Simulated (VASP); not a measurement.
Set up this calculation in VASP 6.6.1, as the native input.

```yaml
Task: single point
Functional: PBE
Dispersion: D3(BJ)
Potentials_or_basis: VASP PAW PBE potentials, release 64 (Li_sv)
Cutoff: 750 eV
k_mesh: 12 × 12 × 4
Occupations: gaussian, width 0.1 eV
Spin: no spin polarisation
Dipole_correction: no
Further_INCAR_settings: ALGO = Normal; EDIFF = 1e-06; NBANDS = 14
```

The structure of Li lies in POSCAR:

```
Li
1.0
    2.9683878761      0.0000000000      0.0000000000
   -1.4841939380      2.5706993090      0.0000000000
    0.0000000000      0.0000000000      9.5871101515
Li
4
Direct
    0.0000000000      0.0000000000      0.0000000000
    0.3333333333      0.6666666667      0.7500000000
    0.0000000000      0.0000000000      0.5000000000
    0.6666666667      0.3333333333      0.2500000000
```

This isn't the form of Li at room conditions, which is bcc.

One way to write it, as run:

INCAR

```
SYSTEM = Li
PREC     = Accurate       ! precision mode
ENCUT    = 750            ! plane-wave cutoff, eV
EDIFF    = 1E-6           ! SCF threshold, eV
ISMEAR   = 0              ! smearing method
SIGMA    = 0.1            ! smearing width, eV
LREAL    = .False.        ! projectors in reciprocal space
LASPH    = .True.         ! aspherical terms in the spheres
NELM     = 120            ! most SCF steps
ALGO     = Normal         ! electronic algorithm
ISIF     = 2              ! what is computed and relaxed
LWAVE    = .False.        ! write WAVECAR
LCHARG   = .True.         ! write CHGCAR
GGA      = PE             ! functional
IVDW     = 12             ! dispersion correction
LELF     = .True.         ! ELF
LVHAR    = .True.       
NBANDS   = 14             ! bands
GGA_COMPAT= .False.
```

KPOINTS

```
regular mesh
0
Gamma
  12 12 4
  0 0 0
```

Potentials or basis: VASP PAW PBE potentials, release 64 (Li_sv).

Run with:

```sh
$ cat potpaw_PBE.64/Li_sv/POTCAR > POTCAR
$ mpirun -np 1 vasp_std > vasp.out
```

Results of the run:

```json
{
 "Pressure": "-0.2 GPa",
 "Band gap on the k mesh": "zero (bands 6 and 7 overlap by 4.13 eV)",
 "Dispersion energy per atom": "-0.187 eV"
}
```

Run time: 96 s on 1 thread of Intel Xeon 8259CL, with other jobs on the host, peak memory 0.28 GiB.
